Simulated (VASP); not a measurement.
MgO: single point with PBE+D3(BJ)

System: MgO, a slab with vacuum.

```
CELL_PARAMETERS angstrom
2.97577 0.00000 0.00000
0.00000 2.97577 0.00000
0.00000 0.00000 27.09531
ATOMIC_POSITIONS crystal
Mg 0.00000 0.00000 0.22163
Mg 0.50000 0.50000 0.29881
Mg 0.00000 0.00000 0.37672
Mg 0.50000 0.50000 0.45449
O 0.50000 0.50000 0.21975
O 0.00000 0.00000 0.29903
O 0.50000 0.50000 0.37667
O 0.00000 0.00000 0.45428
```

```json
{
 "Program": "VASP 6.6.1",
 "Task": "single point",
 "Functional": "PBE",
 "Dispersion": "D3(BJ)",
 "Potentials or basis": "VASP PAW PBE potentials, release 64 (Mg, O)",
 "Cutoff": "520 eV",
 "k mesh": "12 × 12 × 1",
 "Occupations": "gaussian, width 0.05 eV",
 "Spin": "no spin polarisation",
 "Dipole correction": "yes",
 "Further INCAR settings": "ALGO = Normal; EDIFF = 1e-06; NBANDS = 26; NELMDL = -8"
}
```

```yaml
Largest_force: 0.600 eV/Å
Band_gap_on_the_k_mesh: 3.29 eV
Dispersion_energy_per_atom: -0.220 eV
```

Forces on the atoms (eV/Å):
```
Mg   0.000  0.000  0.024
Mg   0.000  0.000 -0.012
Mg   0.000  0.000 -0.088
Mg   0.000  0.000 -0.503
O    0.000  0.000 -0.003
O    0.000  0.000 -0.006
O    0.000  0.000 -0.012
O    0.000  0.000  0.600
```

Levels at points of the mesh, in eV from the valence-band top:
| k point | band 12 | band 13 | band 14 | band 15 | band 16 | band 17 | band 18 | band 19 | band 20 | band 21 |
| --- | --- | --- | --- | --- | --- | --- | --- | --- | --- | --- |
| (0.00, 0.00, 0.00) | -0.55 | -0.27 | -0.27 | 0.00 | 0.00 | 3.29 | 3.83 | 4.87 | 5.43 | 5.55 |
| (0.50, 0.00, 0.00) | -0.65 | -0.61 | -0.59 | -0.49 | -0.19 | 6.37 | 6.94 | 7.51 | 7.93 | 8.65 |
| (0.50, 0.50, 0.00) | -1.58 | -1.58 | -1.55 | -0.80 | -0.50 | 8.24 | 8.63 | 9.53 | 9.53 | 10.36 |

Wall time 5.7 min on 1 thread of Intel Xeon 8481C, with other jobs on the host, peak memory 0.43 GiB.
